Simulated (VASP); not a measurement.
Input of a VASP 6.6.1 run:

INCAR

```
SYSTEM = SnO
PREC     = Accurate       ! precision mode
ENCUT    = 600            ! plane-wave cutoff, eV
EDIFF    = 1E-7           ! SCF threshold, eV
ISMEAR   = 0              ! smearing method
SIGMA    = 0.02           ! smearing width, eV
LREAL    = .FALSE.        ! projectors in reciprocal space
LASPH    = .TRUE.         ! aspherical terms in the spheres
NELM     = 100            ! most SCF steps
ALGO     = Fast           ! electronic algorithm
ISIF     = 3              ! what is computed and relaxed
LWAVE    = .FALSE.        ! write WAVECAR
LCHARG   = .FALSE.        ! write CHGCAR
GGA      = PE             ! functional
IBRION   = 2              ! ionic algorithm
NSW      = 70             ! ionic steps
EDIFFG   = -0.008         ! ionic threshold
PSTRESS  = 30.0         
KPAR     = 4
```

File KPOINTS:

```
Automatic mesh
0
G
  10 10 4
  0 0 0
```

The input POSCAR:

```
SnO
1.0
    2.7091266858     -2.7091110949      0.0000000000
    2.7091266858      2.7091110949      0.0000000000
    0.0000000000      0.0000000000     10.0748057228
Sn O
4 4
Direct
    0.7500305448      0.2499694552      0.8640168211
    0.2499694552      0.7500305448      0.1359831789
    0.7499694552      0.2500305448      0.3640168211
    0.2500305448      0.7499694552      0.6359831789
    0.2499620156      0.2500379844      0.2500000000
    0.7500379844      0.7499620156      0.7500000000
    0.2500379844      0.2499620156      0.7500000000
    0.7499620156      0.7500379844      0.2500000000
```

Potentials or basis: VASP PAW PBE potentials, release 64 (Sn_d, O).

The run is started by

```sh
$ cat potpaw_PBE.64/Sn_d/POTCAR potpaw_PBE.64/O/POTCAR > POTCAR
$ mpirun -np 4 vasp_std > vasp.out
```

(1) Predict the band gap on the k mesh.

(2) What does it give for the space group after relaxing (to 0.1 Å)?

Results:

(1) zero (bands 40 and 41 overlap by 0.15 eV).

(2) P4/nmm (No. 129).

Caveat: the cell is relaxed towards a set pressure, so the run minimises the enthalpy, not the energy; semilocal functionals underestimate gaps, and a narrow one can read as zero; spin-orbit coupling is left out, which moves the levels of the heavy elements.

Run time: the PBE cell relaxation behind this (8 atoms in its input) needed 73 min (wall time) on 4 MPI ranks of virtual AMD Turin. The host was shared, so the time is rough.
